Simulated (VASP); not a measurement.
Here is a VASP 6.6.1 calculation.

POSCAR

```
BN
1.0
    0.0000000000      1.8048137558      1.8048137558
    1.8048137558      0.0000000000      1.8048137558
    1.8048137558      1.8048137558      0.0000000000
B N
1 1
Direct
    0.0103888836      0.0103888836     -0.0103888836
    0.7500000000      0.7500000000      0.7500000000
```

The input INCAR.step1:

```
SYSTEM = BN
ALGO = Normal
EDIFF = 1E-5
ENCUT = 1460
GGA = PE
GGA_COMPAT = .False.
ISMEAR = 0
LASPH = .True.
LCHARG = .False.
LREAL = .False.
LWAVE = .True.
NBANDS = 11
NELM = 120
PREC = Accurate
SIGMA = 0.05
```

Contents of INCAR.step2:

```
SYSTEM = BN
ALGO = Normal
EDIFF = 1E-6
ENCUT = 1460
GGA_COMPAT = .False.
ISIF = 2
ISMEAR = 0
ISTART = 1
LASPH = .True.
LCHARG = .False.
LMIXTAU = .True.
LREAL = .False.
LWAVE = .False.
METAGGA = R2SCAN
NBANDS = 11
NELM = 120
PREC = Accurate
SIGMA = 0.05
```

File KPOINTS:

```
k-points
0
Gamma
  12 12 12
  0 0 0
```

Potentials or basis: VASP PAW PBE potentials, release 64 (B_h, N_h).

Command:

```console
$ cat potpaw_PBE.64/B_h/POTCAR potpaw_PBE.64/N_h/POTCAR > POTCAR
$ cp INCAR.step1 INCAR
$ mpirun -np 1 vasp_std > vasp.out
$ cp INCAR.step2 INCAR
$ mpirun -np 1 vasp_std > vasp.out
```

(1) Predict the pressure.

(2) Estimate the band gap on the k mesh.

Results:

(1) 0.0 GPa.

(2) 4.65 eV (least direct gap 8.99 eV).

Caveat: the cell differs from its parent crystal (all B atoms moved +0.037 Å, as atom 1 along Cartesian [0 0 1]); the PAW data sets were made with another functional, which shifts forces and pressure a little.

Timing: the r2SCAN single point behind this (2 atoms in its input) took 3.7 min (wall time) on one MPI rank of Intel Xeon Platinum 8259CL (Skylake/Cascade Lake). The host was shared with other jobs.
